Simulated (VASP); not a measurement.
Input of a VASP 6.6.1 run:

INCAR

```
SYSTEM = GaSb
  PREC = Accurate
  ENCUT = 520
  EDIFF = 1E-6
  ISMEAR = 0
  SIGMA = 0.15
  LREAL = .FALSE.
  LASPH = .TRUE.
  NELM = 100
  ALGO = Normal
  ISIF = 2
  LWAVE = .FALSE.
  LCHARG = .TRUE.
  GGA = PE
  LELF = .TRUE.
  LVHAR = .TRUE.
  NBANDS = 16
```

File KPOINTS:

```
regular mesh
0
G
  16 16 16
  0 0 0
```

Contents of POSCAR:

```
GaSb
1.0
   -2.8302500000      2.8302500000      1.6443500000
    2.8302500000     -2.8302500000      1.6443500000
    2.8302500000      2.8302500000     -1.6443500000
Ga Sb
1 1
Direct
    0.2500000000      0.7500000000      0.5000000000
    0.0000000000      0.0000000000      0.0000000000
```

Potentials or basis: VASP PAW PBE potentials, release 64 (Ga_d, Sb).

Command:

```console
$ cat potpaw_PBE.64/Ga_d/POTCAR potpaw_PBE.64/Sb/POTCAR > POTCAR
$ mpirun -np 1 vasp_std > vasp.out
```

Task: Predict the pressure.

Result: -3.5 GPa.

Task: What does it give for the band gap on the k mesh?

Result: Zero (bands 9 and 10 overlap by 4.43 eV).

Stress tensor (GPa, compression positive):
```
-3.45  0.00  0.00
 0.00 -3.45  0.00
 0.00  0.00 -3.62
```

Caveat: the cell stands under tension; spin-orbit coupling is left out, which moves the levels of the heavy elements.

Timing: the PBE single point behind this (2 atoms in its input) needed 71 s (wall time) on one MPI rank of Intel Xeon 6975P-C (Granite Rapids). The host was shared with other jobs.
